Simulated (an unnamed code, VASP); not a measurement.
**One calculation of C, two programs**

```
C
1.0
     6.14593    2.12901    0.00000
    -4.91674    4.25802    0.00000
     0.00000    0.00000   21.83026
C
14
Direct
  0.21596 0.14365 0.64390
  0.35635 0.57230 0.64390
  0.50000 0.00000 0.63474
  0.64252 0.42946 0.63603
  0.78694 0.85748 0.63603
  0.92770 0.28404 0.64390
  0.07054 0.71306 0.63603
  0.26187 0.95384 0.63795
  0.40391 0.38089 0.64126
  0.54616 0.80803 0.63795
  0.69197 0.23813 0.63795
  0.83333 0.66667 0.64075
  0.97698 0.09609 0.64126
  0.11911 0.52302 0.64126
```

Alike in both runs: task single point; functional PBEsol; dispersion D3(BJ); k mesh 6 × 6 × 1; occupations gaussian, width 0.04 eV; no spin polarisation.

|  | VASP | unnamed code |
| --- | --- | --- |
| version | VASP 6.6.1 | unnamed code |
| potentials or method | VASP PAW PBE potentials, release 64 (C) | scalar-relativistic, plane waves, PAW |
| plane-wave cutoff (eV) | 520 | 420 |
| valence electrons in the cell | 56 | 56 |

```csv
,VASP,unnamed code,unnamed code less VASP
gap on the k mesh at the Fermi level (eV),0.04,0.04,0.000
least direct gap on the mesh (eV),0.04,0.04,0.000
rms of the force components (eV/Å),0.586,0.589,+0.0031
```

VASP's potentials were made for PBE, not for PBEsol, and the unnamed code warns of the same on its side. Atom by atom the forces differ by 0.004 eV/Å (rms over components).

Time and hardware:

|  | VASP | unnamed code |
| --- | --- | --- |
| wall time | not given | 2.9 s |
| run on | 1 core | 2 threads |
| processor | virtual AMD Turin | AMD EPYC 7R13 (Zen 3) |
| GPUs | none | 1 NVIDIA H100 GPU |
| launch command | `mpirun -np 1 vasp_std > vasp.out` | not recorded |

Each run was timed once on a shared host, so it is rough. A time includes anything else that the run computed. The unnamed code was a development build. These times show the scale of the cost.
